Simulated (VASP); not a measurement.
# CsNa4Mg3 (R-3m) in VASP: single point with PBE

Aim: the single point of CsNa4Mg3 with PBE.

Everything below comes from runs of VASP 6.6.1. Logs are shortened: lines on timing, memory, paths and dates and some standing lists are left out, and cuts for length are marked.

## 1. The cell of the first run

Symmetry: R-3m, No. 166, trigonal system. Conventional cell: a = 7.218 Å, b = 7.218 Å, c = 18.795 Å, α = 90.00°, β = 90.00°, γ = 120.00°. Cs (site symmetry -3m) has 6 Na at 3.61 Å and 6 Mg at 3.76 Å within 4.7 Å. Na (site symmetry 2/m) has 6 Na at 3.61 to 3.76 Å and 2 Cs at 3.61 Å and 4 Mg at 3.76 Å within 4.7 Å. Within 4.7 Å of Na (site symmetry -3m) lie 6 Mg at 3.61 Å and 6 Na at 3.76 Å. Mg (site symmetry 2/m) has 4 Mg at 3.61 Å and 6 Na at 3.61 to 3.76 Å and 2 Cs at 3.76 Å within 4.7 Å.

The cell was generated, and may not be a known phase.

## 2. Single point, PBE

File INCAR:

```
PREC = Accurate ; ENCUT = 600
EDIFF = 1E-6 ; ISMEAR = 0
SIGMA = 0.1 ; LREAL = F
LASPH = T ; NELM = 120
ALGO = Normal ; ISIF = 2
LWAVE = F ; LCHARG = T
GGA = PE ; LELF = T
LVHAR = T ; NBANDS = 32
GGA_COMPAT = F
```

File KPOINTS:

```
Automatic mesh
0
Gamma
  3 3 3
```

File POSCAR:

```
CsNa4Mg3
1.0
    3.6090075809      2.0836614983      6.2648645951
   -3.6090075809      2.0836614983      6.2648645951
    0.0000000000     -4.1673229967      6.2648645951
Cs Na Mg
1 4 3
Direct
    0.5000000000      0.5000000000      0.5000000000
    0.0000000000      0.0000000000      0.5000000000
    0.5000000000      0.0000000000      0.0000000000
    0.0000000000      0.5000000000      0.0000000000
    0.0000000000      0.0000000000      0.0000000000
    0.5000000000      0.5000000000      0.0000000000
    0.0000000000      0.5000000000      0.5000000000
    0.5000000000      0.0000000000      0.5000000000
```

Potentials or basis: VASP PAW PBE potentials, release 64 (Cs_sv, Na_pv, Mg).

Started as:

```
> cat potpaw_PBE.64/Cs_sv/POTCAR potpaw_PBE.64/Na_pv/POTCAR potpaw_PBE.64/Mg/POTCAR > POTCAR
> mpirun -np 1 vasp_std > vasp.out
```

OUTCAR:

```text
PREC = Accurate
   ENCUT = 600
   EDIFF = 1E-6
   ISMEAR = 0
   LREAL = F
   LASPH = T
   NELM = 120
   ISIF = 2
   GGA = PE

 ion  position               nearest neighbor table
   1  0.500  0.500  0.500-
   2  0.000  0.000  0.500-
   3  0.500  0.000  0.000-
   4  0.000  0.500  0.000-
   5  0.000  0.000  0.000-
   6  0.500  0.500  0.000-   7 3.61   8 3.61   8 3.61   7 3.61
   7  0.000  0.500  0.500-   6 3.61   6 3.61   8 3.61   8 3.61
   8  0.500  0.000  0.500-   6 3.61   6 3.61   7 3.61   7 3.61

  LATTYP: Found a trigonal (rhomboedric) cell.
 ALAT       =     7.5243012535
 COS(alpha) =     0.5398777511

  Lattice vectors:

 A1 = (   3.6090075809,   2.0836614983,   6.2648645951)
 A2 = (  -3.6090075809,   2.0836614983,   6.2648645951)
 A3 = (   0.0000000000,  -4.1673229967,   6.2648645951)

Analysis of symmetry for initial positions (statically):
=====================================================================
 Subroutine PRICEL returns:
 Original cell was already a primitive cell.

 Routine SETGRP: Setting up the symmetry group for a
 trigonal (rhombohedral) supercell.

 Subroutine GETGRP returns: Found 12 space group operations
 (whereof 12 operations were pure point group operations)
 out of a pool of 12 trial point group operations.

The static configuration has the point symmetry D_3d.

Analysis of symmetry for dynamics (positions and initial velocities):
=====================================================================
 Subroutine PRICEL returns:
 Original cell was already a primitive cell.

 Routine SETGRP: Setting up the symmetry group for a
 trigonal (rhombohedral) supercell.

 Subroutine GETGRP returns: Found 12 space group operations
 (whereof 12 operations were pure point group operations)
 out of a pool of 12 trial point group operations.

The dynamic configuration has the point symmetry D_3d.

 Subroutine INISYM returns: Found 12 space group operations
 (whereof 12 operations are pure point group operations),
 and found     1 'primitive' translations

----------------------------------------------------------------------------------------

                                     Primitive cell

  volume of cell :     282.6688

  direct lattice vectors                    reciprocal lattice vectors
     3.609007581  2.083661498  6.264864595     0.138542242  0.079987400  0.053206790
    -3.609007581  2.083661498  6.264864595    -0.138542242  0.079987400  0.053206790
     0.000000000 -4.167322997  6.264864595     0.000000000 -0.159974801  0.053206790

  length of vectors
     7.524301254  7.524301254  7.524301254     0.168590923  0.168590923  0.168590923

  position of ions in fractional coordinates (direct lattice)
     0.500000000  0.500000000  0.500000000
     0.000000000  0.000000000  0.500000000
     0.500000000  0.000000000  0.000000000
     0.000000000  0.500000000  0.000000000
     0.000000000  0.000000000  0.000000000
     0.500000000  0.500000000  0.000000000
     0.000000000  0.500000000  0.500000000
     0.500000000  0.000000000  0.500000000

  ion indices of the primitive-cell ions
   primitive index   ion index
                 1           1
                 2           2
                 3           3
                 4           4
                 5           5
                 6           6
                 7           7
                 8           8

----------------------------------------------------------------------------------------

 KPOINTS: Automatic mesh

Automatic generation of k-mesh.
 Grid dimensions read from file:
 generate k-points for:    3    3    3

 Generating k-lattice:

  Cartesian coordinates                     Fractional coordinates (reciprocal lattice)
     0.046180747  0.026662467  0.017735597     0.333333333 -0.000000000  0.000000000
    -0.046180747  0.026662467  0.017735597    -0.000000000  0.333333333  0.000000000
     0.000000000 -0.053324934  0.017735597     0.000000000  0.000000000  0.333333333

  Length of vectors
     0.056196974  0.056196974  0.056196974

  Shift w.r.t. Gamma in fractional coordinates (k-lattice)
     0.000000000  0.000000000  0.000000000

 Subroutine IBZKPT returns following result:
 ===========================================

 Found      6 irreducible k-points:

 Following reciprocal coordinates:
            Coordinates               Weight
  0.000000  0.000000  0.000000      1.000000
  0.333333 -0.000000  0.000000      6.000000
  0.333333  0.333333  0.000000      6.000000
 -0.333333  0.333333  0.000000      6.000000
  0.333333  0.333333  0.333333      2.000000
 -0.333333  0.333333  0.333333      6.000000
   k-points           NKPTS =      6   k-points in BZ     NKDIM =      6   number of bands    NBANDS=     32
   number of dos      NEDOS =    301   number of ions     NIONS =      8
   total plane-waves  NPLWV = 216000
   dimension x,y,z NGX =    60 NGY =   60 NGZ =   60
   dimension x,y,z NGXF=   120 NGYF=  120 NGZF=  120
   ions per type =               1   4   3
   NGX,Y,Z   is equivalent  to a cutoff of  13.26, 13.26, 13.26 a.u.
   NGXF,Y,Z  is equivalent  to a cutoff of  26.51, 26.51, 26.51 a.u.
 SYSTEM =  unknown system
   PREC   = accura    normal or accurate (medium, high low for compatibility)
   ISTART =      0    job   : 0-new  1-cont  2-samecut
   ICHARG =      2    charge: 1-file 2-atom 10-const
   ISPIN  =      1    spin polarized calculation?
   LNONCOLLINEAR =      F non collinear calculations
   LSORBIT =      F    spin-orbit coupling
   LASPH  =      T    aspherical Exc in radial PAW
   ENCUT  =  600.0 eV  44.10 Ry    6.64 a.u.  15.03 15.03 15.03*2*pi/ulx,y,z
   NELM   =    120;   NELMIN=  2; NELMDL= -5     # of ELM steps
   EDIFF  = 0.1E-05   stopping-criterion for ELM
   LREAL  =      F    real-space projection
   EDIFFG = 0.1E-04   stopping-criterion for IOM
   NSW    =      0    number of steps for IOM
   IBRION =     -1    ionic relax: 0-MD 1-quasi-New 2-CG
   NFREE  =      0    steps in history (QN), initial steepest desc. (CG)
   ISIF   =      2    stress and relaxation
   ISYM   =      2    0-nonsym 1-usesym 2-fastsym
   POTIM  = 0.5000    time-step for ionic-motion
   TEBEG  =    0.0;   TEEND  =   0.0 temperature during run
   PSTRESS=    0.0 pullay stress
   NELECT =      43.0000    total number of electrons
   NUPDOWN=      -1.0000    fix difference up-down
   EMIN   =  10.00;   EMAX   =-10.00  energy-range for DOS
   EFERMI =   0.00;   METHOD = LEGACY
   ISMEAR =     0;   SIGMA  =   0.10  broadening in eV -4-tet -1-fermi 0-gaus
   EFERMI_NEDOS =   21; number of points for ismear=-14 and -15
   IALGO  =     38    algorithm
   IMIX   =      4    mixing-type and parameters
     AMIX     =   0.40;   BMIX     =  1.00
     AMIX_MAG =   1.60;   BMIX_MAG =  1.00
  volume/ion in A,a.u.               =      35.33       238.44
  Fermi-wavevector in a.u.,A,eV,Ry     =   0.873920  1.651469 10.391262  0.763736
  Thomas-Fermi vector in A             =   1.993378
   LORBIT       =      0    0 simple, 1 ext, 2 COOP (PROOUT), +10 PAW based schemes
   GGA     = PE    functional components
   LHFCALC =     F    Hartree Fock is set to
   AEXX    =    0.0000 exact exchange contribution
   IVDW    =     0    specifies the selected vdW correction
   LEPSILON=     F    determine dielectric tensor
   LRPA    =     F    only Hartree local field effects (RPA)
 non-spin polarized calculation
 Gauss-broadening in eV      SIGMA  =   0.10
  energy-cutoff  :      600.00
  volume of cell :      282.67
 maximum number of plane-waves:      9451
   NGX = 31   NGY = 31   NGZ = 31

 number of electron      42.9999982 magnetization

 Free energy of the ion-electron system (eV)
  ---------------------------------------------------
  ext. energy  EPLUGINS =         0.00000000
  ---------------------------------------------------
  free energy    TOTEN  =        -9.09861124 eV

  energy without entropy =       -9.08230302  energy(sigma->0) =       -9.09045713

 E-fermi :   1.2171     XC(G=0):  -7.2278

 val. band max:        0.8167672041   @ k =   0.3333   0.3333   0.0000
 cond. band min:       1.2218540334   @ k =   0.3333  -0.0000   0.0000
 fundamental gap:      0.4050868293
 Fermi energy:         1.2170677955

 k-point     1 :       0.0000    0.0000    0.0000
  band No.  band energies     occupation
      1     -23.8053      2.00000
      2     -23.8053      2.00000
      3     -23.7902      2.00000
      4     -23.7648      2.00000
      5     -23.7336      2.00000
      6     -23.7336      2.00000
[... 24 lines left out ...]
     31       4.4187      0.00000
     32       5.3362      0.00000

 k-point     2 :       0.3333   -0.0000    0.0000
  band No.  band energies     occupation
      1     -23.8058      2.00000
      2     -23.8017      2.00000
      3     -23.7933      2.00000
      4     -23.7581      2.00000
      5     -23.7402      2.00000
      6     -23.7340      2.00000
[... 24 lines left out ...]
     31       4.6016      0.00000
     32       4.6891      0.00000

 k-point     3 :       0.3333    0.3333    0.0000
  band No.  band energies     occupation
      1     -23.8058      2.00000
      2     -23.8017      2.00000
      3     -23.7933      2.00000
      4     -23.7580      2.00000
      5     -23.7402      2.00000
      6     -23.7340      2.00000
[... 24 lines left out ...]
     31       4.6260      0.00000
     32       5.0146      0.00000

 k-point     4 :      -0.3333    0.3333    0.0000
  band No.  band energies     occupation
      1     -23.8056      2.00000
      2     -23.7976      2.00000
      3     -23.7976      2.00000
      4     -23.7490      2.00000
      5     -23.7489      2.00000
      6     -23.7346      2.00000
[... 24 lines left out ...]
     31       5.0383      0.00000
     32       5.0889      0.00000

 k-point     5 :       0.3333    0.3333    0.3333
  band No.  band energies     occupation
      1     -23.8053      2.00000
      2     -23.8053      2.00000
      3     -23.7902      2.00000
      4     -23.7647      2.00000
      5     -23.7335      2.00000
      6     -23.7335      2.00000
[... 24 lines left out ...]
     31       4.7467      0.00000
     32       4.7467      0.00000

 k-point     6 :      -0.3333    0.3333    0.3333
  band No.  band energies     occupation
      1     -23.8058      2.00000
      2     -23.8017      2.00000
      3     -23.7933      2.00000
      4     -23.7580      2.00000
      5     -23.7402      2.00000
      6     -23.7340      2.00000
[... 24 lines left out ...]
     31       4.7538      0.00000
     32       4.8128      0.00000

------------------------ aborting loop because EDIFF is reached ----------------------------------------

  FORCE on cell =-STRESS in cart. coord.  units (eV):
  Direction    XX          YY          ZZ          XY          YZ          ZX
  --------------------------------------------------------------------------------------
  -------------------------------------------------------------------------------------
  Total        0.1455494      0.1455494      1.0813914      0.0000000     -0.0000000      0.0000000
  in kB        0.8249793      0.8249793      6.1293665      0.0000000     -0.0000000      0.0000000
  external PRESSURE =       2.5931084 kB  Pullay stress =       0.0000000 kB

 VOLUME and BASIS-vectors are now :
 -----------------------------------------------------------------------------
  energy-cutoff  :      600.00
  volume of cell :      282.67
      direct lattice vectors                 reciprocal lattice vectors
     3.609007581  2.083661498  6.264864595     0.138542242  0.079987400  0.053206790
    -3.609007581  2.083661498  6.264864595    -0.138542242  0.079987400  0.053206790
     0.000000000 -4.167322997  6.264864595     0.000000000 -0.159974801  0.053206790

 POSITION                                       TOTAL-FORCE (eV/Angst)
 -----------------------------------------------------------------------------------
      0.00000     -0.00000      9.39730        -0.000000     -0.000000     -0.000000
      0.00000     -2.08366      3.13243         0.000000      0.000000      0.000000
      1.80450      1.04183      3.13243        -0.000000     -0.000000     -0.000000
     -1.80450      1.04183      3.13243        -0.000000      0.000000      0.000000
      0.00000      0.00000      0.00000        -0.000000     -0.000000      0.000000
      0.00000      2.08366      6.26486        -0.000000     -0.000000     -0.000000
     -1.80450     -1.04183      6.26486         0.000000     -0.000000     -0.000000
      1.80450     -1.04183      6.26486         0.000000     -0.000000     -0.000000
 -----------------------------------------------------------------------------------
    total drift:                                0.000000      0.000000     -0.000000

  FREE ENERGIE OF THE ION-ELECTRON SYSTEM (eV)
  ---------------------------------------------------
  free  energy   TOTEN  =        -9.0986112355 eV

  energy  without entropy=       -9.0823030172  energy(sigma->0) =       -9.09045713
```

Wall time 1.8 min (1 thread of Intel Xeon (Emerald Rapids), shared host); peak memory 0.52 GiB.

Results:

- Free energy: -9.0986 eV
- Pressure: 0.3 GPa
- Band gap on the k mesh: zero (an odd number of electrons rules out a gap without spin polarisation)

Stress tensor (GPa, compression positive):
```
0.08 0.00 0.00
0.00 0.08 0.00
0.00 0.00 0.61
```

Caveat: spin-orbit coupling is left out, which moves the levels of the heavy elements.

The gap in the log of VASP goes by the Fermi energy; the results here count the filled bands.